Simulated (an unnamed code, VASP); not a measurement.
## Two plane-wave programs on GaSi16

```
Si Ga
1.0
     0.00000    5.43000    5.43000
     5.43000    0.00000    5.43000
     5.43000    5.43000    0.00000
Si Ga
16 1
Cartesian
  -0.0086 -0.0011 -0.0026
  1.3044 1.3087 1.3080
  2.7106 2.7130 -0.0304
  4.1133 4.1173 1.3107
  2.7103 -0.0295 2.7124
  4.1129 1.3120 4.1160
  5.4552 2.7145 2.7136
  6.7702 4.0861 4.0855
  -0.0351 2.7139 2.7136
  1.3055 4.1190 4.1182
  2.7108 5.4582 2.7148
  4.0830 6.7712 4.0867
  2.7105 2.7155 5.4575
  4.0827 4.0870 6.7710
  5.4276 5.4294 5.4292
  6.7706 6.7729 6.7724
  8.1357 8.1439 2.7123
```

Alike in both runs: functional LDA; k mesh 2 × 2 × 2; occupations fermi-dirac, width 0.02 eV; collinear spin.

The unnamed code relaxed the structure, and its values are those at the end. VASP's run is a single point on that final structure, the one shown.

|  | VASP | unnamed code |
| --- | --- | --- |
| version | VASP 6.6.1 | unnamed code |
| potentials or method | VASP PAW LDA potentials, release 64 (Si, Ga_d), cutoff 520 eV | scalar-relativistic, plane waves, PAW |
| valence electrons in the cell | 77 | 77 |

|  | VASP | unnamed code | unnamed code less VASP |
| --- | --- | --- | --- |
| rms of the force components (eV/Å) | 0.003 | 0.003 | -0.0002 |
| net moment per atom (μB) | 0.00 | 0.00 | 0.000 |

LDA's correlation is that of Perdew and Zunger in VASP and of Perdew and Wang (1992) in the unnamed code. The unnamed code's warnings: seeded moment not kept.

The k mesh is coarse, so the values compare programs but aren't converged.

How long it took:

|  | unnamed code | VASP |
| --- | --- | --- |
| wall time | 55 s | not given |
| run on | 2 threads | 1 core |
| processor | Arm Neoverse V2 | AMD EPYC 7R13 (Zen 3) |
| launch command | `dft run input.yaml --threads 2 --pin off --max-ram 5120MiB --backend cpu --events-out ev --progress --plain --runs-dir out` | `mpirun -np 1 vasp_std > vasp.out` |

Each run was timed once on a host shared with other jobs, which can slow it. The unnamed code's time covers its whole relaxation, of 5 steps. The unnamed code was a development build. These times show the scale of the cost.
